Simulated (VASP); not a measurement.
Set up this calculation in VASP 6.6.1, as the native input.

* Task: single point
* Functional: PBEsol
* Potentials or basis: VASP PAW PBE potentials, release 64 (Ga_d)
* Cutoff: 500 eV
* k mesh: 16 × 16 × 16
* Occupations: fermi-dirac, width 0.03 eV
* Spin: no spin polarisation
* Dipole correction: no
* Further INCAR settings: ALGO = Normal; EDIFF = 1e-06; NBANDS = 12

The structure of Ga lies in POSCAR:

```
Ga
1.0
   -1.4320800000      1.4320800000      2.2290000000
    1.4320800000     -1.4320800000      2.2290000000
    1.4320800000      1.4320800000     -2.2290000000
Ga
1
Direct
    0.0000000000      0.0000000000      0.0000000000
```

This cell differs from its parent crystal: equal xx and yy strain of +2 %.

The input as run:

INCAR

```
SYSTEM = Ga
PREC = Accurate
ENCUT = 500
EDIFF = 1E-6
ISMEAR = -1
SIGMA = 0.03
LREAL = .FALSE.
LASPH = .TRUE.
NELM = 120
ALGO = Normal
ISIF = 2
LWAVE = .FALSE.
LCHARG = .FALSE.
GGA = PS
NBANDS = 12
GGA_COMPAT = .FALSE.
```

KPOINTS

```
Automatic mesh
0
G
  16 16 16
  0 0 0
```

Potentials or basis: VASP PAW PBE potentials, release 64 (Ga_d).

Command:

```console
$ cat potpaw_PBE.64/Ga_d/POTCAR > POTCAR
$ mpirun -np 1 vasp_std > vasp.out
```

It gave:

```json
{"Pressure": "-1.8 GPa", "Band gap on the k mesh": "zero (an odd number of electrons rules out a gap without spin polarisation)"}
```

Caveat: the cell differs from its parent crystal (equal xx and yy strain of +2 %); the PAW data sets were made with another functional, which shifts forces and pressure a little.

Run time: 38 s on 1 thread of Intel(R) Xeon(R) Processor (Emerald Rapids) (shared host), peak memory 0.19 GiB.
